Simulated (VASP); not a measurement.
RbCl, 2 atoms in the cell. Symmetry: Fm-3m, No. 225, cubic system. The conventional cell has a = 6.548 Å, b = 6.548 Å, c = 6.548 Å, α = 90.00°, β = 90.00°, γ = 90.00°. Within 4.3 Å of Rb (site symmetry m-3m) lie 6 Cl at 3.27 Å. Within 4.3 Å of Cl (site symmetry m-3m) lie 6 Rb at 3.27 Å. 

* Program: VASP 6.6.1
* Task: single point
* Functional: PBEsol
* Dispersion: D3(BJ)
* Potentials or basis: VASP PAW PBE potentials, release 64 (Rb_sv, Cl)
* Cutoff: 500 eV
* k mesh: 7 × 7 × 7
* Occupations: fermi-dirac, width 0.05 eV
* Spin: no spin polarisation
* Dipole correction: no
* Further INCAR settings: ALGO = Normal; EDIFF = 1e-06; NBANDS = 15

Potentials or basis: VASP PAW PBE potentials, release 64 (Rb_sv, Cl).

Command:

```bash
$ cat potpaw_PBE.64/Rb_sv/POTCAR potpaw_PBE.64/Cl/POTCAR > POTCAR
$ mpirun -np 1 vasp_std > vasp.out
```

Hardware: 1 thread of AMD EPYC 7R13, on a shared host.

Q: Estimate the wall time of this run.

A: It took 46 s on 1 thread of AMD EPYC 7R13, with other jobs on the host, peak memory 0.18 GiB. Counts: scf iterations 13, k points 20.
